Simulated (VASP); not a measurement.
# Al15N15O (a cell with a defect) in VASP: notebook

The runs below take Al15N15O (a cell with a defect) through single point, with LDA, PBE.

All numbers are computed with VASP 6.6.1; they aren't measurements. Logs are shortened: lines on timing, memory, paths and dates and some standing lists are left out, and cuts for length are marked.

## (1) The cell of the first run

The cell holds a defect, 31 atoms: a = 6.260 Å, b = 6.260 Å, c = 10.035 Å, α = 90.00°, β = 90.00°, γ = 120.00°.

## (2) Single point, LDA

Input file INCAR:

```
SYSTEM = Al15N15O
PREC = Accurate
ENCUT = 520
EDIFF = 1E-6
ISMEAR = -1
SIGMA = 0.01
LREAL = Auto
LASPH = .True.
NELM = 120
ALGO = Normal
ISIF = 2
LWAVE = .False.
LCHARG = .True.
LELF = .True.
LVHAR = .True.
NELECT = 128.0
NBANDS = 84
GGA_COMPAT = .False.
ISYM = -1
```

Input file KPOINTS:

```
explicit points
1
Reciprocal
  0.25000000   0.25000000   0.25000000 1
```

Input file POSCAR:

```
Al15N15O
1.0
    6.2595139128      0.0000000578      0.0000000000
   -3.1297570064      5.4208980350      0.0000000000
    0.0000000000      0.0000000000     10.0348065929
Al O N
15 1 15
Direct
    0.3344444415      0.1681316590      0.2524672306
    0.3320808792      0.1704081266      0.7488069566
    0.1678026729      0.3348183831      0.9923735252
    0.3343288609      0.6636800201      0.2579964562
    0.1712912789      0.8272506055      0.4968687280
    0.3316228867      0.6620192517      0.7453748641
    0.1688554770      0.8347776210      1.0018885059
    0.8388419710      0.1681532298      0.2579508034
    0.6755292063      0.3313254799      0.4968860985
    0.8404884626      0.1708237917      0.7453671926
    0.6678454158      0.3338653225      1.0018662519
    0.8341016073      0.6683682062      0.2516134132
    0.6630592022      0.8393721627      0.4973812570
    0.8339099037      0.6686846293      0.7470508161
    0.6667688440      0.8359323102      1.0002873683
    0.3472509139      0.1554523012      0.4334051881
    0.1708407915      0.3317652010      0.1864584204
    0.3367072586      0.1658556517      0.9421940498
    0.1698463745      0.3326848641      0.7131457450
    0.3426769392      0.6848798242      0.4377369832
    0.1677088526      0.8326277265      0.1907042778
    0.3349459560      0.6747120418      0.9410343273
    0.1695235218      0.8359357179      0.6881488363
    0.8175429156      0.1596396881      0.4377038574
    0.6698394495      0.3346684005      0.1906731054
    0.8278278130      0.1675639821      0.9410154539
    0.6668051332      0.3331036456      0.6881825660
    0.8330001226      0.6695119287      0.4399411073
    0.6702504037      0.8322169469      0.1879360724
    0.8336862731      0.6688115016      0.9390133878
    0.6688710382      0.8335128822      0.6919909247
```

Potentials or basis: VASP PAW LDA potentials, release 64 (Al, O, N).

Launch:

```
$ cat potpaw_LDA.64/Al/POTCAR potpaw_LDA.64/O/POTCAR potpaw_LDA.64/N/POTCAR > POTCAR
$ mpirun -np 1 vasp_std > vasp.out
```

OUTCAR:

```text
SYSTEM = Al15N15O
   PREC = Accurate
   ENCUT = 520
   EDIFF = 1E-6
   ISMEAR = -1
   LREAL = Auto
   LASPH = .True.
   NELM = 120
   ISIF = 2
   NELECT = 128.0
   ISYM = -1

 ion  position               nearest neighbor table
   1  0.334  0.168  0.252-  16 1.82  17 1.89  25 1.92  21 1.92   5 3.07   9 3.07   7 3.10  11 3.10
                             4 3.10   8 3.10  12 3.13  12 3.13   8 3.16   4 3.16   3 3.17
   2  0.332  0.170  0.749-  19 1.80  23 1.91  27 1.91  18 1.94   3 3.02  10 3.08   6 3.08   7 3.12
                            11 3.12  14 3.13  14 3.13   5 3.14   9 3.14   6 3.18  10 3.18
   3  0.168  0.335  0.992-  18 1.90  22 1.91  26 1.91  17 1.95   2 3.02   6 3.05  10 3.05   7 3.13
                            11 3.13  15 3.13  15 3.13  11 3.13   7 3.13   1 3.17   8 3.21   4 3.21
   4  0.334  0.664  0.258-  20 1.81  17 1.94  21 1.94  29 1.95   5 2.98  13 2.99   8 3.10   1 3.10
                            12 3.11  12 3.15   7 3.15  15 3.15   1 3.16   8 3.16   3 3.21
   5  0.171  0.827  0.497-  20 1.80  16 1.89  23 1.92  28 1.92   4 2.98  13 3.04   6 3.06  12 3.07
                             1 3.07   9 3.10  14 3.11   2 3.14   9 3.16  13 3.22
   6  0.332  0.662  0.745-  19 1.81  31 1.91  23 1.91  22 1.96   3 3.05   5 3.06  13 3.07  10 3.07
                             2 3.08  14 3.12  14 3.14  15 3.14   7 3.15   2 3.18  10 3.19
   7  0.169  0.835  0.002-  22 1.87  18 1.89  21 1.89  30 1.92  12 3.09   1 3.10  15 3.11  11 3.12
                             2 3.12   3 3.13   3 3.13  11 3.14  14 3.14  15 3.15   4 3.15   6 3.15
   8  0.839  0.168  0.258-  24 1.81  17 1.94  25 1.94  29 1.95   9 2.98  13 2.99   4 3.10   1 3.10
                            12 3.11  12 3.15  15 3.15  11 3.15   1 3.16   4 3.16   3 3.21
   9  0.676  0.331  0.497-  24 1.80  16 1.89  27 1.92  28 1.92   8 2.98  13 3.04  10 3.05  12 3.07
                             1 3.07   5 3.10  14 3.11   2 3.14   5 3.16  13 3.22
  10  0.840  0.171  0.745-  19 1.81  31 1.91  27 1.91  26 1.96   3 3.05   9 3.05  13 3.07   6 3.07
                             2 3.08  14 3.12  15 3.14  14 3.14  11 3.15   2 3.18   6 3.19
  11  0.668  0.334  0.002-  26 1.87  18 1.89  25 1.89  30 1.92  12 3.09   1 3.10  15 3.11   7 3.12
                             2 3.12   3 3.13   3 3.13  14 3.14   7 3.14  15 3.15   8 3.15  10 3.15
  12  0.834  0.668  0.252-  29 1.89  28 1.89  21 1.91  25 1.91   9 3.07   5 3.07  13 3.09  11 3.09
                             7 3.09  15 3.11   8 3.11   4 3.11   1 3.13   1 3.13   4 3.15   8 3.15
  13  0.663  0.839  0.497-  24 1.84  20 1.84  28 1.93  31 1.95   4 2.99   8 2.99   5 3.04   9 3.04
                            10 3.07   6 3.07  12 3.09  14 3.12   9 3.22   5 3.22
  14  0.834  0.669  0.747-  31 1.87  27 1.91  23 1.91  30 1.93   9 3.11   5 3.11  13 3.12  15 3.12
                            10 3.12   6 3.12   2 3.13   2 3.13  11 3.14   7 3.14   6 3.14  10 3.14
  15  0.667  0.836  0.000-  29 1.88  26 1.89  22 1.89  30 1.91  12 3.11   7 3.11  11 3.11  14 3.12
                             3 3.13   3 3.13  10 3.14   6 3.14  11 3.15   7 3.15   8 3.15   4 3.15
  16  0.347  0.155  0.433-   1 1.82   5 1.89   9 1.89
  17  0.171  0.332  0.186-   1 1.89   4 1.94   8 1.94   3 1.95
  18  0.337  0.166  0.942-   7 1.89  11 1.89   3 1.90   2 1.94
  19  0.170  0.333  0.713-   2 1.80   6 1.81  10 1.81
  20  0.343  0.685  0.438-   5 1.80   4 1.81  13 1.84
  21  0.168  0.833  0.191-   7 1.89  12 1.91   1 1.92   4 1.94
  22  0.335  0.675  0.941-   7 1.87  15 1.89   3 1.91   6 1.96
  23  0.170  0.836  0.688-   6 1.91   2 1.91  14 1.91   5 1.92
  24  0.818  0.160  0.438-   9 1.80   8 1.81  13 1.84
  25  0.670  0.335  0.191-  11 1.89  12 1.91   1 1.92   8 1.94
  26  0.828  0.168  0.941-  11 1.87  15 1.89   3 1.91  10 1.96
  27  0.667  0.333  0.688-  10 1.91  14 1.91   2 1.91   9 1.92
  28  0.833  0.670  0.440-  12 1.89   9 1.92   5 1.92  13 1.93
  29  0.670  0.832  0.188-  15 1.88  12 1.89   8 1.95   4 1.95
  30  0.834  0.669  0.939-  15 1.91  11 1.92   7 1.92  14 1.93
  31  0.669  0.834  0.692-  14 1.87   6 1.91  10 1.91  13 1.95

IMPORTANT INFORMATION: All symmetrisations will be switched off!
NOSYMM: (Re-)initialisation of all symmetry stuff for point group C_1.

----------------------------------------------------------------------------------------

                                     Primitive cell

  volume of cell :     340.5029

  direct lattice vectors                    reciprocal lattice vectors
     6.259513913  0.000000058  0.000000000     0.159756813  0.092235641  0.000000000
    -3.129757006  5.420898035  0.000000000    -0.000000002  0.184471279  0.000000000
     0.000000000  0.000000000 10.034806593     0.000000000  0.000000000  0.099653141

  length of vectors
     6.259513913  6.259513913 10.034806593     0.184471279  0.184471279  0.099653141

  position of ions in fractional coordinates (direct lattice)
     0.334444441  0.168131659  0.252467231
     0.332080879  0.170408127  0.748806957
     0.167802673  0.334818383  0.992373525
     0.334328861  0.663680020  0.257996456
     0.171291279  0.827250605  0.496868728
     0.331622887  0.662019252  0.745374864
[... 23 lines left out ...]
     0.833686273  0.668811502  0.939013388
     0.668871038  0.833512882  0.691990925

  ion indices of the primitive-cell ions
   primitive index   ion index
                 1           1
                 2           2
                 3           3
                 4           4
                 5           5
                 6           6
[... 23 lines left out ...]
                30          30
                31          31

----------------------------------------------------------------------------------------

 KPOINTS: explicit points

Read explicit list of k-points.

 Found      1 k-points:

 Following reciprocal coordinates:
            Coordinates               Weight
  0.250000  0.250000  0.250000      1.000000
   k-points           NKPTS =      1   k-points in BZ     NKDIM =      1   number of bands    NBANDS=     84
   number of dos      NEDOS =    301   number of ions     NIONS =     31
   total plane-waves  NPLWV = 184320
   dimension x,y,z NGX =    48 NGY =   48 NGZ =   80
   dimension x,y,z NGXF=    96 NGYF=   96 NGZF=  160
   ions per type =              15   1  15
   NGX,Y,Z   is equivalent  to a cutoff of  12.75, 12.75, 13.25 a.u.
   NGXF,Y,Z  is equivalent  to a cutoff of  25.50, 25.50, 26.51 a.u.
 SYSTEM =  Al15N15O
   PREC   = accura    normal or accurate (medium, high low for compatibility)
   ISTART =      0    job   : 0-new  1-cont  2-samecut
   ICHARG =      2    charge: 1-file 2-atom 10-const
   ISPIN  =      1    spin polarized calculation?
   LNONCOLLINEAR =      F non collinear calculations
   LSORBIT =      F    spin-orbit coupling
   LASPH  =      T    aspherical Exc in radial PAW
   ENCUT  =  520.0 eV  38.22 Ry    6.18 a.u.  11.64 11.64 18.66*2*pi/ulx,y,z
   NELM   =    120;   NELMIN=  2; NELMDL= -5     # of ELM steps
   EDIFF  = 0.1E-05   stopping-criterion for ELM
   LREAL  =      T    real-space projection
   EDIFFG = 0.1E-04   stopping-criterion for IOM
   NSW    =      0    number of steps for IOM
   IBRION =     -1    ionic relax: 0-MD 1-quasi-New 2-CG
   NFREE  =      0    steps in history (QN), initial steepest desc. (CG)
   ISIF   =      2    stress and relaxation
   ISYM   =     -1    0-nonsym 1-usesym 2-fastsym
   POTIM  = 0.5000    time-step for ionic-motion
   TEBEG  =    0.0;   TEEND  =   0.0 temperature during run
   PSTRESS=    0.0 pullay stress
   NELECT =     128.0000    total number of electrons
   NUPDOWN=      -1.0000    fix difference up-down
   EMIN   =  10.00;   EMAX   =-10.00  energy-range for DOS
   EFERMI =   0.00;   METHOD = LEGACY
   ISMEAR =    -1;   SIGMA  =   0.01  broadening in eV -4-tet -1-fermi 0-gaus
   EFERMI_NEDOS =   21; number of points for ismear=-14 and -15
   IALGO  =     38    algorithm
   IMIX   =      4    mixing-type and parameters
     AMIX     =   0.40;   BMIX     =  1.00
     AMIX_MAG =   1.60;   BMIX_MAG =  1.00
  volume/ion in A,a.u.               =      10.98        74.12
  Fermi-wavevector in a.u.,A,eV,Ry     =   1.181511  2.232733 18.993310  1.395969
  Thomas-Fermi vector in A             =   2.317783
   LORBIT       =      0    0 simple, 1 ext, 2 COOP (PROOUT), +10 PAW based schemes
   GGA     = CA    functional components
   LHFCALC =     F    Hartree Fock is set to
   AEXX    =    0.0000 exact exchange contribution
   IVDW    =     0    specifies the selected vdW correction
   LEPSILON=     F    determine dielectric tensor
   LRPA    =     F    only Hartree local field effects (RPA)
 non-spin polarized calculation
  energy-cutoff  :      520.00
  volume of cell :      340.50
 maximum number of plane-waves:      9148
 NGX is ok and might be reduce to    48
   NGX = 23   NGY = 23   NGZ = 37

 number of electron     128.0000004 magnetization

 Free energy of the ion-electron system (eV)
  ---------------------------------------------------
  ext. energy  EPLUGINS =         0.00000000
  ---------------------------------------------------
  free energy    TOTEN  =      -240.50287406 eV

  energy without entropy =     -240.50287406  energy(sigma->0) =     -240.50287406

 E-fermi :   6.5589     XC(G=0): -11.0456

 val. band max:        6.2989653199   @ k =   0.2500   0.2500   0.2500
 cond. band min:      10.4053115588   @ k =   0.2500   0.2500   0.2500
 fundamental gap:      4.1063462388
 Fermi energy:         6.5589125966

 k-point     1 :       0.2500    0.2500    0.2500
  band No.  band energies     occupation
      1     -12.3056      2.00000
      2      -9.3380      2.00000
      3      -8.8247      2.00000
      4      -8.7112      2.00000
      5      -8.5960      2.00000
      6      -8.3025      2.00000
[... 68 lines left out ...]
     75      12.0920      0.00000
     76      12.2443      0.00000
 [bands above 76 left out]

------------------------ aborting loop because EDIFF is reached ----------------------------------------

  FORCE on cell =-STRESS in cart. coord.  units (eV):
  Direction    XX          YY          ZZ          XY          YZ          ZX
  --------------------------------------------------------------------------------------
  -------------------------------------------------------------------------------------
  Total        5.6886400     -4.0695255      7.8117151     -8.5013784      0.5477495     -0.3365634
  in kB       26.7669061    -19.1484445     36.7566666    -40.0017577      2.5773402     -1.5836403
  external PRESSURE =      14.7917094 kB  Pullay stress =       0.0000000 kB

 VOLUME and BASIS-vectors are now :
 -----------------------------------------------------------------------------
  energy-cutoff  :      520.00
  volume of cell :      340.50
      direct lattice vectors                 reciprocal lattice vectors
     6.259513913  0.000000058  0.000000000     0.159756813  0.092235641  0.000000000
    -3.129757006  5.420898035  0.000000000    -0.000000002  0.184471279  0.000000000
     0.000000000  0.000000000 10.034806593     0.000000000  0.000000000  0.099653141

 POSITION                                       TOTAL-FORCE (eV/Angst)
 -----------------------------------------------------------------------------------
      1.56725      0.91142      2.53346        -0.006250      0.006140      0.056560
      1.54533      0.92377      7.51413        -0.015877      0.016908     -0.007588
      0.00246      1.81502      9.95828         0.014029     -0.010215      0.022207
      0.01558      3.59774      2.58894        -0.009902      0.005086      0.013317
     -1.51689      4.48444      4.98598         0.012593      0.024200      0.017574
      0.00384      3.58874      7.47969         0.005737     -0.006452     -0.006572
[... 23 lines left out ...]
      3.12525      3.62556      9.42282        -0.008285      0.012345      0.005800
      1.57811      4.51839      6.94400         0.001558     -0.004909      0.015288
 -----------------------------------------------------------------------------------
    total drift:                               -0.005343      0.005378      0.009802

  FREE ENERGIE OF THE ION-ELECTRON SYSTEM (eV)
  ---------------------------------------------------
  free  energy   TOTEN  =      -240.5028740565 eV

  energy  without entropy=     -240.5028740565  energy(sigma->0) =     -240.50287406
```

It took 87 s on 1 thread of Intel Xeon Platinum 8488C (Sapphire Rapids), shared host; peak memory 0.34 GiB.

Results:

```yaml
Free_energy: -240.5029 eV
Largest_force: 0.284 eV/Å
```

Forces on the atoms (eV/Å):
```
Al  -0.006  0.006  0.057
Al  -0.016  0.017 -0.008
Al   0.014 -0.010  0.022
Al  -0.010  0.005  0.013
Al   0.013  0.024  0.018
Al   0.006 -0.006 -0.007
Al   0.018 -0.001 -0.001
Al  -0.012  0.009  0.018
Al  -0.018 -0.023  0.013
Al   0.007  0.003 -0.004
Al   0.017 -0.026 -0.001
Al  -0.013  0.009  0.011
Al   0.005 -0.005  0.009
Al  -0.012  0.010 -0.005
Al   0.003 -0.010  0.003
O    0.222 -0.123 -0.128
N    0.012 -0.008 -0.015
N   -0.018  0.012 -0.008
N    0.001 -0.005  0.216
N   -0.008  0.256 -0.096
N    0.002 -0.003 -0.001
N   -0.008 -0.005  0.000
N    0.002 -0.012  0.009
N   -0.224 -0.118 -0.097
N   -0.001  0.000  0.000
N   -0.002  0.018 -0.001
N    0.009 -0.003  0.008
N    0.007 -0.004 -0.047
N    0.018 -0.013  0.003
N   -0.008  0.012  0.006
N    0.002 -0.005  0.015
```

Levels at points of the mesh, in eV from the Fermi level:
```tsv
k point	band 61	band 62	band 63	band 64	band 65	band 66	band 67	band 68
(0.25, 0.25, 0.25)	-1.82	-1.04	-0.88	-0.26	3.85	4.33	4.45	4.54
```

Caveat: the cell carries a net charge on a neutralising background, which shifts energy and pressure; the cell is charged against a uniform background, so pressure and absolute levels hang on convention.

## (3) Single point, LDA

Input file INCAR:

```
PREC     = Accurate       # precision mode
ENCUT    = 520            # plane-wave cutoff, eV
EDIFF    = 1E-6           # SCF threshold, eV
ISMEAR   = -1             # smearing method
SIGMA    = 0.01           # smearing width, eV
LREAL    = Auto         
LASPH    = T              # aspherical terms in the spheres
NELM     = 120            # most SCF steps
ALGO     = Normal         # electronic algorithm
ISIF     = 2              # what is computed and relaxed
LWAVE    = F              # write WAVECAR
LCHARG   = T              # write CHGCAR
GGA      = CA             # functional
LELF     = T              # ELF
LVHAR    = T            
NBANDS   = 84             # bands
GGA_COMPAT= F            
ISYM     = -1
```

KPOINTS is that of step 2.

Input file POSCAR:

```
Al15N15O
1.0
    6.2595139128      0.0000000578      0.0000000000
   -3.1297570064      5.4208980350      0.0000000000
    0.0000000000      0.0000000000     10.0348065929
Al O N
15 1 15
Direct
    0.3278132194      0.1711629266      0.2515751102
    0.3275126654      0.1712930183      0.7507968276
    0.1631916080      0.3355255473      0.9993389385
    0.3451915759      0.6812959576      0.2445993481
    0.1808956053      0.8504440846      0.5022411609
    0.3289555556      0.6571337872      0.7496087552
    0.1672972617      0.8359597410      1.0006126084
    0.8174578817      0.1537854195      0.2443457391
    0.6486094752      0.3179076578      0.5020462027
    0.8415588170      0.1696675715      0.7497291673
    0.6627950246      0.3316195931      1.0005985118
    0.8350267955      0.6641688886      0.2468237615
    0.6881918699      0.8109564484      0.5163661546
    0.8386167625      0.6600798360      0.7527788571
    0.6672585191      0.8314187830      0.9945406437
    0.3285927911      0.1704040375      0.4355658627
    0.1609801363      0.3377014221      0.1984551926
    0.3299938578      0.1687113272      0.9429895543
    0.1663786148      0.3323179332      0.6969153462
    0.4276494208      0.7983120256      0.4246783061
    0.1681208336      0.8378597814      0.1905590574
    0.3311037849      0.6704534329      0.9423433885
    0.1723637321      0.8349302460      0.6886756817
    0.6998902708      0.0706633593      0.4240645423
    0.6611002327      0.3311597255      0.1905218844
    0.8280875973      0.1675511978      0.9424210024
    0.6637845278      0.3260391571      0.6885641138
    0.8462730915      0.6526256504      0.4393219663
    0.6724041173      0.8265867785      0.1821452658
    0.8340644521      0.6646541556      0.9400924044
    0.6719892784      0.8264193534      0.6983938802
```

Potentials or basis: VASP PAW LDA potentials, release 64 (Al, O, N).

Launch:

```
$ cat potpaw_LDA.64/Al/POTCAR potpaw_LDA.64/O/POTCAR potpaw_LDA.64/N/POTCAR > POTCAR
$ mpirun -np 1 vasp_std > vasp.out
```

Run time: 76 s. Hardware: 1 thread of Intel Xeon Platinum 8488C (Sapphire Rapids), shared host; peak memory 0.33 GiB.

It converged, with:

- Free energy: -252.9951 eV
- Pressure: -7.0 GPa
- Largest force: 0.398 eV/Å
- Band gap on the k mesh: 2.55 eV

Forces on the atoms (eV/Å):
```
Al   0.004 -0.002  0.059
Al   0.013 -0.007 -0.018
Al   0.005 -0.002  0.009
Al   0.005  0.057  0.021
Al   0.024  0.050 -0.012
Al  -0.001  0.023 -0.002
Al   0.005  0.001  0.008
Al  -0.046 -0.033  0.022
Al  -0.029 -0.045 -0.009
Al  -0.021 -0.010  0.001
Al   0.004 -0.001  0.009
Al  -0.006  0.002 -0.001
Al  -0.056  0.028 -0.028
Al  -0.017  0.012  0.014
Al   0.006 -0.003  0.029
O    0.306 -0.180 -0.102
N    0.028 -0.018 -0.072
N   -0.009  0.005 -0.013
N    0.014 -0.007  0.261
N    0.115  0.376 -0.053
N    0.014  0.001 -0.015
N   -0.001 -0.012 -0.014
N   -0.017  0.003  0.006
N   -0.269 -0.288 -0.056
N    0.006 -0.007 -0.017
N    0.008  0.005 -0.015
N   -0.012  0.012  0.009
N   -0.064  0.040  0.012
N   -0.029  0.017  0.009
N   -0.011  0.001 -0.017
N    0.030 -0.018 -0.022
```

Stress tensor (GPa, compression positive):
```
 -5.76  -5.31   0.77
 -5.31 -11.90  -0.44
  0.77  -0.44  -3.28
```

Levels at points of the mesh, in eV from the valence-band top:
| k point | band 59 | band 60 | band 61 | band 62 | band 63 | band 64 | band 65 | band 66 | band 67 | band 68 |
| --- | --- | --- | --- | --- | --- | --- | --- | --- | --- | --- |
| (0.25, 0.25, 0.25) | -1.33 | -1.18 | -1.12 | -0.97 | 0.00 | 2.55 | 4.79 | 4.96 | 5.08 | 5.37 |

(Continued in part 2 of 2.)
